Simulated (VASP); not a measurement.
Input of a VASP 6.6.1 run:

The input POSCAR:

```
MnO
1.0
    0.0000000000      4.4460000000      4.4460000000
    2.2230000000      0.0000000000      2.2230000000
    2.2230000000      2.2230000000      0.0000000000
Mn O
2 2
Direct
    0.0000000000      0.0000000000      0.0000000000
    0.5000000000      0.0000000000      0.0000000000
    0.2500000000      0.5000000000      0.5000000000
    0.7500000000      0.5000000000      0.5000000000
```

File INCAR.step1:

```
ALGO = Normal
EDIFF = 1E-4
ENCUT = 520
GGA = PE
ISMEAR = -1
LASPH = True
LCHARG = False
LREAL = False
LWAVE = True
NBANDS = 27
NELM = 60
PREC = Accurate
SIGMA = 0.05
```

The input INCAR.step2:

```
ALGO = Normal
EDIFF = 1E-7
ENCUT = 520
ISIF = 2
ISMEAR = -1
ISTART = 1
LASPH = True
LCHARG = True
LELF = True
LMIXTAU = True
LREAL = False
LVHAR = True
LWAVE = False
METAGGA = R2SCAN
NBANDS = 27
NELM = 60
PREC = Accurate
SIGMA = 0.05
```

Contents of KPOINTS:

```
k-points
0
Gamma
  4 8 8
```

Potentials or basis: VASP PAW PBE potentials, release 64 (Mn_pv, O).

Run with:

```sh
$ cat potpaw_PBE.64/Mn_pv/POTCAR potpaw_PBE.64/O/POTCAR > POTCAR
$ cp INCAR.step1 INCAR
$ mpirun -np 1 vasp_std > vasp.out
$ cp INCAR.step2 INCAR
$ mpirun -np 1 vasp_std > vasp.out
```

(1) Estimate the band gap on the k mesh.

(2) What does it give for the pressure?

Answers

(1) zero (bands 19 and 20 overlap by 0.75 eV).

(2) -36.2 GPa.

Caveat: the cell stands under tension; the PAW data sets were made with another functional, which shifts forces and pressure a little; the run has no spin polarisation; semilocal functionals often make such compounds metallic where correlation or magnetic order opens a gap, which also shifts bond lengths.

Cost: the r2SCAN single point behind this (4 atoms in its input) took 64 s on one MPI rank of Intel Xeon 6975P-C (Granite Rapids). The host was shared with other jobs, which can slow a run.
